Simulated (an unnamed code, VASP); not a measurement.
# W3N4 in VASP and in the unnamed code

The input INCAR:

```
SYSTEM = W3N4
  PREC = Accurate
  ENCUT = 600
  EDIFF = 1E-6
  ISMEAR = 0
  SIGMA = 0.15
  LREAL = .False.
  LASPH = .True.
  NELM = 120
  ALGO = Normal
  ISIF = 2
  LWAVE = .False.
  LCHARG = .False.
  GGA = PS
  NBANDS = 40
  GGA_COMPAT = .False.
```

File KPOINTS:

```
Automatic mesh
0
Gamma
  10 10 10
  0 0 0
```

POSCAR

```
W3N4
1.0
    4.1802152799      0.0000000000      0.0000000000
    0.0000000000      4.1802152799      0.0000000000
    0.0000000000      0.0000000000      3.9607539777
W N
3 4
Direct
    0.5000000000      0.5000000000      0.0000000000
    0.0000000000      0.5000000000      0.5000000000
    0.5000000000      0.0000000000      0.5000000000
    0.5000000000      0.5000000000      0.5000000000
    0.5000000000      0.0000000000      0.0000000000
    0.0000000000      0.5000000000      0.0000000000
    0.0000000000      0.0000000000      0.5000000000
```

Input for the unnamed code:

```yaml
crystal:
  lattice:
    - [4.1802152799, 0.0, 0.0]
    - [0.0, 4.1802152799, 0.0]
    - [0.0, 0.0, 3.9607539777]
  atoms:
    - { symbol: W, position: [0.5, 0.5, 0.0] }
    - { symbol: W, position: [0.0, 0.5, 0.5] }
    - { symbol: W, position: [0.5, 0.0, 0.5] }
    - { symbol: "N", position: [0.5, 0.5, 0.5] }
    - { symbol: "N", position: [0.5, 0.0, 0.0] }
    - { symbol: "N", position: [0.0, 0.5, 0.0] }
    - { symbol: "N", position: [0.0, 0.0, 0.5] }
basis:
  ecutwfc: 520.0
kpoints:
  mp_grid: { grid: [10, 10, 10] }
hamiltonian:
  xc: pbesol
  pseudopotentials: { kind: paw, paw: { folder: soft_1 } }
scf:
  occupations: { method: gaussian, width: 0.15 }
output:
  forces: true
  stress: true
  eigenvalues: true
  write_density: true
  write_potential: true
  elf: true
  volumetric_format: npy
```

Change from the starting cell: engineering shear strain xz +0.0000, normal strain along z -0.0525.

Alike in both runs: task single point; functional PBEsol; k mesh 10 × 10 × 10; occupations gaussian, width 0.15 eV; no spin polarisation.

```csv
,VASP,unnamed code
version,VASP 6.6.1,unnamed code
potentials or method,"VASP PAW PBE potentials, release 64 (W_sv, N)","scalar-relativistic, plane waves, PAW"
plane-wave cutoff (eV),600,520
valence electrons in the cell,62,62
```

```tsv
	VASP	unnamed code	unnamed code less VASP
gap on the k mesh at the Fermi level (eV)	none	none	-
pressure (GPa)	27.3	25.5	-1.79
traceless stress, the component that is largest in VASP (GPa)	34.37	33.98	-0.390
```

VASP's potentials were made for PBE, not for PBEsol, and the unnamed code warns of the same on its side. A gap of «none» marks a metal or a gap that the smearing closes. The functional is the same, so the differences come from potentials, cutoffs and numerics.

Neither program's run includes spin-orbit coupling.

Cost of the runs:

- unnamed code: 17 s of wall time on 4 threads of an Arm Neoverse N1, started by `dft run input.yaml --threads 4 --pin off --max-ram 8192MiB --backend cpu --events-out ev --progress --plain --runs-dir out`.

Each time is that of a single run on a host shared with other jobs, which can slow it. A run may also have computed things that aren't shown. The unnamed code was a development build. These times show the scale of the cost.
